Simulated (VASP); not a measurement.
Here is a VASP 6.6.1 calculation.

Contents of INCAR:

```
PREC     = Accurate       # precision mode
ENCUT    = 520            # plane-wave cutoff, eV
EDIFF    = 1E-7           # SCF threshold, eV
ISMEAR   = -1             # smearing method
SIGMA    = 0.05           # smearing width, eV
LREAL    = False          # projectors in reciprocal space
LASPH    = True           # aspherical terms in the spheres
NELM     = 60             # most SCF steps
ALGO     = Normal         # electronic algorithm
ISIF     = 2              # what is computed and relaxed
LWAVE    = False          # write WAVECAR
LCHARG   = False          # write CHGCAR
GGA      = PE             # functional
NBANDS   = 9              # bands
```

The input KPOINTS:

```
regular mesh
0
Gamma
  14 14 14
```

Contents of POSCAR:

```
Te
1.0
   -1.9639801922      1.9639801922      1.9639801922
    1.9639801922     -1.9639801922      1.9639801922
    1.9639801922      1.9639801922     -1.9639801922
Te
1
Direct
    0.0000000000      0.0000000000      0.0000000000
```

Potentials or basis: VASP PAW PBE potentials, release 64 (Te).

Launch:

```console
$ cat potpaw_PBE.64/Te/POTCAR > POTCAR
$ mpirun -np 1 vasp_std > vasp.out
```

Q: Predict the pressure.

A: -2.8 GPa.

Q: What does it give for the band gap on the k mesh?

A: Zero (band 3 reaches 9.66 eV, above the bottom of band 4 at 4.27 eV).

Caveat: spin-orbit coupling is left out, which moves the levels of the heavy elements.

The PBE single point behind this needed 11 s of wall time on one MPI rank of Intel Xeon 6975P-C (Granite Rapids). The host was shared with other jobs, which can slow a run.
